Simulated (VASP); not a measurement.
Wanted: the native input for a VASP 6.6.1 run.

```
Task                   : single point
Functional             : PBE
Potentials or basis    : VASP PAW PBE potentials, release 64 (Ca_sv, Cu, C)
Cutoff                 : 520 eV
k mesh                 : 10 × 10 × 10
Occupations            : gaussian, width 0.1 eV
Spin                   : no spin polarisation
Dipole correction      : no
Further INCAR settings : ALGO = Normal; EDIFF = 1e-06; NBANDS = 34
```

The structure of CaCu3C2 lies in POSCAR:

```
CaCu3C2
1.0
   -2.6591025167      2.6591025167      3.5480337282
    2.6591025167     -2.6591025167      3.5480337282
    2.6591025167      2.6591025167     -3.5480337282
Ca Cu C
1 3 2
Direct
    0.0000000000      0.0000000000      0.0000000000
    0.5000000000      0.0000000000      0.5000000000
    0.0000000000      0.5000000000      0.5000000000
    0.5000000000      0.5000000000      0.0000000000
    0.7500000000      0.2500000000      0.5000000000
    0.2500000000      0.7500000000      0.5000000000
```

The cell was generated, and may not be a known phase.

One way to write it, as run:

INCAR

```
SYSTEM = CaCu3C2
PREC     = Accurate       ! precision mode
ENCUT    = 520            ! plane-wave cutoff, eV
EDIFF    = 1E-6           ! SCF threshold, eV
ISMEAR   = 0              ! smearing method
SIGMA    = 0.1            ! smearing width, eV
LREAL    = .FALSE.        ! projectors in reciprocal space
LASPH    = .TRUE.         ! aspherical terms in the spheres
NELM     = 60             ! most SCF steps
ALGO     = Normal         ! electronic algorithm
ISIF     = 2              ! what is computed and relaxed
LWAVE    = .FALSE.        ! write WAVECAR
LCHARG   = .TRUE.         ! write CHGCAR
GGA      = PE             ! functional
LELF     = .TRUE.         ! ELF
LVHAR    = .TRUE.       
NBANDS   = 34             ! bands
```

KPOINTS

```
Automatic mesh
0
G
  10 10 10
  0 0 0
```

Potentials or basis: VASP PAW PBE potentials, release 64 (Ca_sv, Cu, C).

Launch:

```bash
$ cat potpaw_PBE.64/Ca_sv/POTCAR potpaw_PBE.64/Cu/POTCAR potpaw_PBE.64/C/POTCAR > POTCAR
$ mpirun -np 1 vasp_std > vasp.out
```

Results of the run:

```yaml
Pressure: 0.2 GPa
Band_gap_on_the_k_mesh: zero (an odd number of electrons rules out a gap without spin polarisation)
```

Run time: 8.3 min on 1 thread of Intel(R) Xeon(R) Platinum 8488C (Sapphire Rapids) (shared host), peak memory 0.47 GiB.
